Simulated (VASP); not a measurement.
# TiMo59S119 (a cell with a defect) in VASP: a series of runs, part 2 of 2

VASP 6.6.1.

### Step 3. Single point, PBE

File INCAR:

```
PREC = Accurate ; ENCUT = 400
EDIFF = 1E-6 ; ISMEAR = -1
SIGMA = 0.01 ; LREAL = Auto
LASPH = True ; NELM = 120
ALGO = Normal ; ISIF = 2
LWAVE = False ; LCHARG = False
GGA = PE ; NBANDS = 871
NELECT = 1550.0 ; GGA_COMPAT = False
LUSENCCL = False
```

File KPOINTS:

```
Automatic mesh
0
Gamma
  1 1 1
```

File POSCAR:

```
TiMo59S119
1.0
   15.6116446600      0.0000001400      0.0000000000
   -0.0000001500     16.2240970400      0.0000000000
    0.0000000000      0.0000000000     12.0827026900
Mo S Ti
59 119 1
Direct
   -0.0001609065      0.2220537088      0.2477986835
    0.1000398096      0.0554425897      0.2481321028
    0.0000538940      0.1111587343      0.7493520095
    0.1001036803      0.2778638102      0.7495480645
    0.0004264405      0.5556576533      0.2479228793
    0.0996512047      0.3889879411      0.2474346449
[... 171 lines left out ...]
    0.8997455943      0.9436715973      0.1188233222
    0.6072131177      0.5512600147      0.2619405728
```

Potentials or basis: VASP PAW PBE potentials, release 64 (Mo_sv, S, Ti_sv).

Command:

```
cat potpaw_PBE.64/Mo_sv/POTCAR potpaw_PBE.64/S/POTCAR potpaw_PBE.64/Ti_sv/POTCAR > POTCAR
mpirun -np 1 vasp_gam > vasp.out
```

OUTCAR:

```text
PREC = Accurate
   ENCUT = 400
   EDIFF = 1E-6
   ISMEAR = -1
   LREAL = Auto
   LASPH = True
   NELM = 120
   ISIF = 2
   GGA = PE
   NELECT = 1550.0

 ion  position               nearest neighbor table
   1  1.000  0.222  0.248- 158 2.39  63 2.39  66 2.39  62 2.39  67 2.39 162 2.39  48 3.12  13 3.12
                             2 3.12  53 3.12   6 3.12  49 3.12
   2  0.100  0.055  0.248-  86 2.39  62 2.39  66 2.39  79 2.39  83 2.39  90 2.39  14 3.12  21 3.12
                             9 3.12  49 3.12   1 3.12  13 3.13
   3  0.000  0.111  0.749-  65 2.39  64 2.39 160 2.39 156 2.39  61 2.39  60 2.39  59 3.12  50 3.12
                            12 3.12  51 3.12   4 3.12  15 3.12
   4  0.100  0.278  0.750-  88 2.39  64 2.39  73 2.39  69 2.39  60 2.39  84 2.39  19 3.12   7 3.12
                            16 3.12   3 3.12  15 3.12  51 3.12
   5  0.000  0.556  0.248- 166 2.39  71 2.39  75 2.39  74 2.39 170 2.39  70 2.39  52 3.11  17 3.11
                             6 3.12  10 3.12  57 3.12  53 3.13
   6  0.100  0.389  0.247-  94 2.39  70 2.39  98 2.39  67 2.39  74 2.39  63 2.39   5 3.12  53 3.12
                            13 3.12  18 3.12   1 3.12  17 3.13
   7  0.000  0.445  0.750-  73 2.39  72 2.39  68 2.39 164 2.39 168 2.39  69 2.39  55 3.12   8 3.12
[... 472 lines left out ...]
      2     -53.4420      2.00000
      3     -53.4406      2.00000
      4     -53.4380      2.00000
      5     -53.4305      2.00000
      6     -53.4300      2.00000
[... 779 lines left out ...]
    786       9.1475      0.00000
    787       9.1736      0.00000
 [bands above 787 left out]

------------------------ aborting loop because EDIFF is reached ----------------------------------------

  FORCE on cell =-STRESS in cart. coord.  units (eV):
  Direction    XX          YY          ZZ          XY          YZ          ZX
  --------------------------------------------------------------------------------------
  -------------------------------------------------------------------------------------
  Total      105.6543516    106.4325656     54.7110553      0.1044025     -0.2589201      0.3876645
  in kB       55.3126785     55.7200928     28.6425970      0.0546573     -0.1355511      0.2029520
  external PRESSURE =      46.5584561 kB  Pullay stress =       0.0000000 kB

 VOLUME and BASIS-vectors are now :
 -----------------------------------------------------------------------------
  energy-cutoff  :      400.00
  volume of cell :     3060.37
      direct lattice vectors                 reciprocal lattice vectors
    15.611644660  0.000000140  0.000000000     0.064054750  0.000000001 -0.000000000
    -0.000000150 16.224097040  0.000000000    -0.000000001  0.061636712  0.000000000
     0.000000000  0.000000000 12.082702690     0.000000000 -0.000000000  0.082762940

 POSITION                                       TOTAL-FORCE (eV/Angst)
 -----------------------------------------------------------------------------------
     15.60913      3.60262      2.99408        -0.000288     -0.000138      0.000273
      1.56179      0.89951      2.99811         0.000146      0.000087      0.000085
      0.00084      1.80345      9.05420        -0.000244      0.000431      0.000733
      1.56278      4.50809      9.05657         0.000151      0.000261      0.000189
      0.00666      9.01504      2.99558        -0.000859      0.000686      0.000430
      1.55572      6.31098      2.98968         0.000567      0.001109      0.000239
[... 171 lines left out ...]
     14.04651     15.31022      1.43571         0.000560      0.000277      0.012809
      9.47960      8.94370      3.16495         0.011163     -0.007768     -0.014969
 -----------------------------------------------------------------------------------
    total drift:                                0.000157     -0.001633     -0.000959

  FREE ENERGIE OF THE ION-ELECTRON SYSTEM (eV)
  ---------------------------------------------------
  free  energy   TOTEN  =     -1309.9308697315 eV

  energy  without entropy=    -1309.9308652112  energy(sigma->0) =    -1309.93086747
```

Wall time 7.9 min (1 × NVIDIA H100 80GB with 1 thread of AMD EPYC 7R13 (Zen 3), shared host); peak memory 2.4 GiB.

Results:

| Quantity | Value |
| --- | --- |
| Free energy | -1309.9309 eV |
| Largest force | 0.022 eV/Å |

Caveat: the k points lie up to 0.52 Å⁻¹ apart; the cell carries a net charge on a neutralising background, which shifts energy and pressure; the cell is charged against a uniform background, so pressure and absolute levels hang on convention.

### Step 4. Single point, PBE

File INCAR:

```
SYSTEM = TiMo59S119
ALGO     = Normal         ! electronic algorithm
EDIFF    = 1E-6           ! SCF threshold, eV
ENCUT    = 400            ! plane-wave cutoff, eV
GGA      = PE             ! functional
GGA_COMPAT= .FALSE.      
ISIF     = 2              ! what is computed and relaxed
ISMEAR   = -1             ! smearing method
LASPH    = .TRUE.         ! aspherical terms in the spheres
LCHARG   = .FALSE.        ! write CHGCAR
LREAL    = Auto         
LUSENCCL = .FALSE.      
LWAVE    = .FALSE.        ! write WAVECAR
NBANDS   = 871            ! bands
NELECT   = 1550.0       
NELM     = 120            ! most SCF steps
PREC     = Accurate       ! precision mode
SIGMA    = 0.01           ! smearing width, eV
```

File KPOINTS:

```
k-points
0
G
  1 1 1
  0 0 0
```

File POSCAR:

```
TiMo59S119
1.0
   15.6116446600      0.0000001400      0.0000000000
   -0.0000001500     16.2240970400      0.0000000000
    0.0000000000      0.0000000000     12.0827026900
Mo S Ti
59 119 1
Direct
   -0.0000775041      0.2220601240      0.2519042368
    0.1001244931      0.0554544258      0.2515787302
    0.0001208724      0.1111676043      0.7503348574
    0.1001699101      0.2778725358      0.7501401990
    0.0005130839      0.5556667947      0.2517824098
    0.0997325453      0.3889918170      0.2522721181
[... 171 lines left out ...]
    0.9003171958      0.9444436159      0.1207893662
    0.6072832356      0.5512822004      0.2376622246
```

Command:

```
cat potpaw_PBE.64/Mo_sv/POTCAR potpaw_PBE.64/S/POTCAR potpaw_PBE.64/Ti_sv/POTCAR > POTCAR
mpirun -np 1 vasp_gam > vasp.out
```

Run time: 8 min. Hardware: 1 × NVIDIA H100 80GB with 1 thread of AMD EPYC 7R13 (Zen 3), shared host; peak memory 2.4 GiB.

Results (log left out):

| Property | Result |
| --- | --- |
| Free energy | -1309.9309 eV |
| Largest force | 0.020 eV/Å |

Levels at points of the mesh, in eV from the Fermi level:
```tsv
k point	band 771	band 772	band 773	band 774	band 775	band 776	band 777	band 778	band 779	band 780
(0.00, 0.00, 0.00)	-0.38	-0.34	-0.26	-0.23	-0.12	0.12	0.44	0.95	1.27	1.28
```

Caveat: the k points lie up to 0.52 Å⁻¹ apart; the cell carries a net charge on a neutralising background, which shifts energy and pressure; the cell is charged against a uniform background, so pressure and absolute levels hang on convention.
